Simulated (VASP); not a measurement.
# Li (Im-3m) in VASP: relaxation of cell and atoms with PBEsol+D4

Aim: the relaxation of cell and atoms of Li with PBEsol+D4.

Everything below comes from runs of VASP 6.6.1. Logs are shortened: lines on timing, memory, paths and dates and some standing lists are left out, and cuts for length are marked.

## (1) The cell of the first run

It takes space group Im-3m (No. 229, cubic). The conventional cell has a = 3.509 Å, b = 3.509 Å, c = 3.509 Å, α = 90.00°, β = 90.00°, γ = 90.00°. Li (site symmetry m-3m) has 14 Li at 3.04 to 3.51 Å within 4.0 Å.

## (2) Relaxation of cell and atoms, PBEsol+D4

INCAR

```
SYSTEM = Li
ALGO = Normal ; EDIFF = 1E-7
EDIFFG = -0.02 ; ENCUT = 750
GGA = PS ; GGA_COMPAT = .FALSE.
IBRION = 2 ; ISIF = 3
ISMEAR = 0 ; IVDW = 13
LASPH = .TRUE. ; LCHARG = .FALSE.
LREAL = .FALSE. ; LWAVE = .FALSE.
NELM = 120 ; NELMIN = 4
NSW = 60 ; PREC = Accurate
SIGMA = 0.1
```

KPOINTS

```
k-points
0
G
  10 10 10
  0 0 0
```

POSCAR

```
Li
1.0
   -1.7546500000      1.7546500000      1.7546500000
    1.7546500000     -1.7546500000      1.7546500000
    1.7546500000      1.7546500000     -1.7546500000
Li
1
Direct
    0.0000000000      0.0000000000      0.0000000000
```

Potentials or basis: VASP PAW PBE potentials, release 64 (Li_sv).

The run is started by

```bash
cat potpaw_PBE.64/Li_sv/POTCAR > POTCAR
mpirun -np 1 vasp_std > vasp.out
```

OUTCAR:

```text
SYSTEM = Li
   EDIFF = 1E-7
   EDIFFG = -0.02
   ENCUT = 750
   GGA = PS
   IBRION = 2
   ISIF = 3
   ISMEAR = 0
   IVDW = 13
   LASPH = .TRUE.
   LREAL = .FALSE.
   NELM = 120
   NELMIN = 4
   NSW = 60
   PREC = Accurate

 ion  position               nearest neighbor table
   1  0.000  0.000  0.000-

  LATTYP: Found a body centered cubic cell.
 ALAT       =     3.5093000000

  Lattice vectors:

 A1 = (  -1.7546500000,   1.7546500000,   1.7546500000)
 A2 = (   1.7546500000,  -1.7546500000,   1.7546500000)
 A3 = (   1.7546500000,   1.7546500000,  -1.7546500000)

Analysis of symmetry for initial positions (statically):
=====================================================================
 Subroutine PRICEL returns:
 Original cell was already a primitive cell.

 Routine SETGRP: Setting up the symmetry group for a
 body centered cubic supercell.

 Subroutine GETGRP returns: Found 48 space group operations
 (whereof 48 operations were pure point group operations)
 out of a pool of 48 trial point group operations.

The static configuration has the point symmetry O_h .

Analysis of symmetry for dynamics (positions and initial velocities):
=====================================================================
 Subroutine PRICEL returns:
 Original cell was already a primitive cell.

 Routine SETGRP: Setting up the symmetry group for a
 body centered cubic supercell.

 Subroutine GETGRP returns: Found 48 space group operations
 (whereof 48 operations were pure point group operations)
 out of a pool of 48 trial point group operations.

The dynamic configuration has the point symmetry O_h .

 Subroutine INISYM returns: Found 48 space group operations
 (whereof 48 operations are pure point group operations),
 and found     1 'primitive' translations

----------------------------------------------------------------------------------------

                                     Primitive cell

  volume of cell :      21.6088

  direct lattice vectors                    reciprocal lattice vectors
    -1.754650000  1.754650000  1.754650000     0.000000000  0.284957114  0.284957114
     1.754650000 -1.754650000  1.754650000     0.284957114  0.000000000  0.284957114
     1.754650000  1.754650000 -1.754650000     0.284957114  0.284957114  0.000000000

  length of vectors
     3.039142950  3.039142950  3.039142950     0.402990215  0.402990215  0.402990215

  position of ions in fractional coordinates (direct lattice)
     0.000000000  0.000000000  0.000000000

  ion indices of the primitive-cell ions
   primitive index   ion index
                 1           1

----------------------------------------------------------------------------------------

 KPOINTS: k-points

Automatic generation of k-mesh.
 Grid dimensions read from file:
 generate k-points for:   10   10   10

 Generating k-lattice:

  Cartesian coordinates                     Fractional coordinates (reciprocal lattice)
     0.000000000  0.028495711  0.028495711     0.100000000  0.000000000  0.000000000
     0.028495711  0.000000000  0.028495711     0.000000000  0.100000000  0.000000000
     0.028495711  0.028495711  0.000000000     0.000000000  0.000000000  0.100000000

  Length of vectors
     0.040299022  0.040299022  0.040299022

  Shift w.r.t. Gamma in fractional coordinates (k-lattice)
     0.000000000  0.000000000  0.000000000

 Subroutine IBZKPT returns following result:
 ===========================================

 Found     47 irreducible k-points:

 Following reciprocal coordinates:
            Coordinates               Weight
  0.000000  0.000000  0.000000      1.000000
  0.100000  0.000000  0.000000     12.000000
  0.200000  0.000000  0.000000     12.000000
  0.300000  0.000000  0.000000     12.000000
  0.400000  0.000000  0.000000     12.000000
  0.500000  0.000000  0.000000      6.000000
[... 16 lines left out ...]
  0.300000  0.300000  0.100000      8.000000
 -0.300000  0.300000  0.100000     24.000000
 [... further k-points ...]
   k-points           NKPTS =     47   k-points in BZ     NKDIM =     47   number of bands    NBANDS=      5
   number of dos      NEDOS =    301   number of ions     NIONS =      1
   total plane-waves  NPLWV =  21952
   dimension x,y,z NGX =    28 NGY =   28 NGZ =   28
   dimension x,y,z NGXF=    56 NGYF=   56 NGZF=   56
   ions per type =               1
   NGX,Y,Z   is equivalent  to a cutoff of  15.32, 15.32, 15.32 a.u.
   NGXF,Y,Z  is equivalent  to a cutoff of  30.63, 30.63, 30.63 a.u.
 SYSTEM =  Li
   PREC   = accura    normal or accurate (medium, high low for compatibility)
   ISTART =      0    job   : 0-new  1-cont  2-samecut
   ICHARG =      2    charge: 1-file 2-atom 10-const
   ISPIN  =      1    spin polarized calculation?
   LNONCOLLINEAR =      F non collinear calculations
   LSORBIT =      F    spin-orbit coupling
   LASPH  =      T    aspherical Exc in radial PAW
   ENCUT  =  750.0 eV  55.12 Ry    7.42 a.u.   6.79  6.79  6.79*2*pi/ulx,y,z
   NELM   =    120;   NELMIN=  4; NELMDL= -5     # of ELM steps
   EDIFF  = 0.1E-06   stopping-criterion for ELM
   LREAL  =      F    real-space projection
   EDIFFG = -.2E-01   stopping-criterion for IOM
   NSW    =     60    number of steps for IOM
   IBRION =      2    ionic relax: 0-MD 1-quasi-New 2-CG
   NFREE  =      1    steps in history (QN), initial steepest desc. (CG)
   ISIF   =      3    stress and relaxation
   ISYM   =      2    0-nonsym 1-usesym 2-fastsym
   POTIM  = 0.5000    time-step for ionic-motion
   TEBEG  =    0.0;   TEEND  =   0.0 temperature during run
   PSTRESS=    0.0 pullay stress
   NELECT =       3.0000    total number of electrons
   NUPDOWN=      -1.0000    fix difference up-down
   EMIN   =  10.00;   EMAX   =-10.00  energy-range for DOS
   EFERMI =   0.00;   METHOD = LEGACY
   ISMEAR =     0;   SIGMA  =   0.10  broadening in eV -4-tet -1-fermi 0-gaus
   EFERMI_NEDOS =   21; number of points for ismear=-14 and -15
   IALGO  =     38    algorithm
   IMIX   =      4    mixing-type and parameters
     AMIX     =   0.40;   BMIX     =  1.00
     AMIX_MAG =   1.60;   BMIX_MAG =  1.00
  volume/ion in A,a.u.               =      21.61       145.82
  Fermi-wavevector in a.u.,A,eV,Ry     =   0.847692  1.601906  9.776898  0.718582
  Thomas-Fermi vector in A             =   1.963238
   LORBIT       =      0    0 simple, 1 ext, 2 COOP (PROOUT), +10 PAW based schemes
   GGA     = PS    functional components
   LHFCALC =     F    Hartree Fock is set to
   AEXX    =    0.0000 exact exchange contribution
   IVDW    =    13    specifies the selected vdW correction
   LEPSILON=     F    determine dielectric tensor
   LRPA    =     F    only Hartree local field effects (RPA)
 conjugate gradient relaxation of ions
 non-spin polarized calculation
 Gauss-broadening in eV      SIGMA  =   0.10
  energy-cutoff  :      750.00
  volume of cell :       21.61
 maximum number of plane-waves:      1048
   NGX = 13   NGY = 13   NGZ = 13

--------------------------------------- Ionic step        1  -------------------------------------------

 number of electron       2.9999999 magnetization

 Free energy of the ion-electron system (eV)
  ---------------------------------------------------
  ext. energy  EPLUGINS =         0.00000000
  ---------------------------------------------------
  free energy    TOTEN  =        -1.95748040 eV

  energy without entropy =       -1.95332707  energy(sigma->0) =       -1.95540373

------------------------ aborting loop because EDIFF is reached ----------------------------------------

  DFT-D4 for vdW energy calculation

  Edisp (eV):   -0.01043

  FORCE on cell =-STRESS in cart. coord.  units (eV):
  Direction    XX          YY          ZZ          XY          YZ          ZX
  --------------------------------------------------------------------------------------
  -------------------------------------------------------------------------------------
  Total      -0.12890    -0.12890    -0.12890    -0.00000    -0.00000     0.00000
  in kB      -9.55700    -9.55700    -9.55700    -0.00000    -0.00000     0.00000
  external pressure =       -9.56 kB  Pullay stress =        0.00 kB

 VOLUME and BASIS-vectors are now :
 -----------------------------------------------------------------------------
  energy-cutoff  :      750.00
  volume of cell :       21.61
      direct lattice vectors                 reciprocal lattice vectors
    -1.754650000  1.754650000  1.754650000     0.000000000  0.284957114  0.284957114
     1.754650000 -1.754650000  1.754650000     0.284957114  0.000000000  0.284957114
     1.754650000  1.754650000 -1.754650000     0.284957114  0.284957114  0.000000000
[... 40 lines left out ...]
 POSITION                                       TOTAL-FORCE (eV/Angst)
 -----------------------------------------------------------------------------------
      0.00000      0.00000      0.00000         0.000000     -0.000000      0.000000
 -----------------------------------------------------------------------------------
    total drift:                               -0.000000     -0.000000     -0.000000

  FREE ENERGIE OF THE ION-ELECTRON SYSTEM (eV)
  ---------------------------------------------------
  free  energy   TOTEN  =        -1.9700285260 eV

  energy  without entropy=       -1.9658661399  energy(sigma->0) =       -1.96794733

--------------------------------------- Ionic step        3  -------------------------------------------

 number of electron       3.0000004 magnetization

 Free energy of the ion-electron system (eV)
  ---------------------------------------------------
  ext. energy  EPLUGINS =         0.00000000
  ---------------------------------------------------
  free energy    TOTEN  =        -1.96155651 eV

  energy without entropy =       -1.95735699  energy(sigma->0) =       -1.95945675

 E-fermi :   0.6715     XC(G=0):  -7.0301

 val. band max:        0.6311193599   @ k =   0.3000   0.2000   0.0000
 cond. band min:       0.7414537150   @ k =  -0.3000   0.4000   0.2000
 fundamental gap:      0.1103343551
 Fermi energy:         0.6714549197

 k-point     1 :       0.0000    0.0000    0.0000
  band No.  band energies     occupation
      1     -45.2543      2.00000
      2      -2.9337      2.00000
      3      15.3240      0.00000
      4      15.3240      0.00000
      5      15.3240      0.00000

 k-point     2 :       0.1000    0.0000    0.0000
  band No.  band energies     occupation
      1     -45.2523      2.00000
      2      -2.7445      2.00000
      3      14.0204      0.00000
      4      14.4759      0.00000
      5      14.9938      0.00000

 k-point     3 :       0.2000    0.0000    0.0000
  band No.  band energies     occupation
      1     -45.2471      2.00000
      2      -2.1744      2.00000
      3      10.9666      0.00000
      4      13.1024      0.00000
      5      14.1785      0.00000
[... 153 lines left out ...]
 k-point    23 :       0.3000    0.3000    0.1000
  band No.  band energies     occupation
      1     -45.2318      2.00000
      2       3.1494      0.00000
      3       3.1494      0.00000
      4       6.2050      0.00000
      5       9.7890      0.00000

 k-point    24 :      -0.3000    0.3000    0.1000
  band No.  band energies     occupation
      1     -45.2391      2.00000
      2      -1.0302      2.00000
      3       7.9550      0.00000
      4      10.8724      0.00000
      5      13.2544      0.00000

 [... further k-points ...]

------------------------ aborting loop because EDIFF is reached ----------------------------------------

  DFT-D4 for vdW energy calculation

  Edisp (eV):   -0.01120

  FORCE on cell =-STRESS in cart. coord.  units (eV):
  Direction    XX          YY          ZZ          XY          YZ          ZX
  --------------------------------------------------------------------------------------
  -------------------------------------------------------------------------------------
  Total      -0.01001    -0.01001    -0.01001    -0.00000    -0.00000     0.00000
  in kB      -0.79555    -0.79555    -0.79555    -0.00000    -0.00000     0.00000
  external pressure =       -0.80 kB  Pullay stress =        0.00 kB

 VOLUME and BASIS-vectors are now :
 -----------------------------------------------------------------------------
  energy-cutoff  :      750.00
  volume of cell :       20.17
      direct lattice vectors                 reciprocal lattice vectors
    -1.714740940  1.714740940  1.714740940     0.000000000  0.291589236  0.291589236
     1.714740940 -1.714740940  1.714740940     0.291589236  0.000000000  0.291589236
     1.714740940  1.714740940 -1.714740940     0.291589236  0.291589236  0.000000000

 POSITION                                       TOTAL-FORCE (eV/Angst)
 -----------------------------------------------------------------------------------
      0.00000      0.00000      0.00000         0.000000     -0.000000      0.000000
 -----------------------------------------------------------------------------------
    total drift:                               -0.000000     -0.000000     -0.000000

  FREE ENERGIE OF THE ION-ELECTRON SYSTEM (eV)
  ---------------------------------------------------
  free  energy   TOTEN  =        -1.9727586239 eV

  energy  without entropy=       -1.9685591038  energy(sigma->0) =       -1.97065886

 reached required accuracy - stopping structural energy minimisation
```

Wall time 22 s (1 thread of Intel Xeon 8481C, shared host); peak memory 0.14 GiB.

Results:

```yaml
Free_energy: -1.9728 eV
Relaxed_volume: 20.17 Å³/atom
Relaxed_cell: a = 2.970 Å, b = 2.970 Å, c = 2.970 Å, α = 109.47°, β = 109.47°, γ = 109.47°
Space_group_after_relaxing_to_0.1_Å: Im-3m (No. 229)
Energy_gained_by_relaxing: 4.8 meV/atom
Ionic_steps: 3
Pressure_after_relaxing: -0.1 GPa
Band_gap_on_the_k_mesh: zero (an odd number of electrons rules out a gap without spin polarisation)
Dispersion_energy_per_atom: -0.011 eV
```

The path:
```csv
step,energy change (eV),largest force (eV/Å),pressure (GPa),volume (Å³)
1,0.0000,0.0000,-0.96,21.61
2,-0.0021,0.0000,-0.74,21.21
3,-0.0048,0.0000,-0.08,20.17
```

Final structure:
```yaml
crystal:
  lattice:
    - [-1.71474, 1.71474, 1.71474]
    - [1.71474, -1.71474, 1.71474]
    - [1.71474, 1.71474, -1.71474]
  atoms:
    - { symbol: Li, position: [0.00000, 0.00000, 0.00000] }
```

Levels at points of the mesh, in eV from the Fermi level:
| k point | band 1 | band 2 | band 3 | band 4 | band 5 |
| --- | --- | --- | --- | --- | --- |
| (0.00, 0.00, 0.00) | -45.93 | -3.61 | 14.65 | 14.65 | 14.65 |
| (0.50, 0.00, 0.00) | -45.90 | 0.21 | 3.24 | 10.38 | 11.86 |
| (0.50, 0.50, 0.50) | -45.89 | 5.51 | 5.51 | 5.51 | 7.76 |

Caveat: the PAW data sets were made with another functional, which shifts forces and pressure a little.

The gap in the log of VASP goes by the Fermi energy; the results here count the filled bands.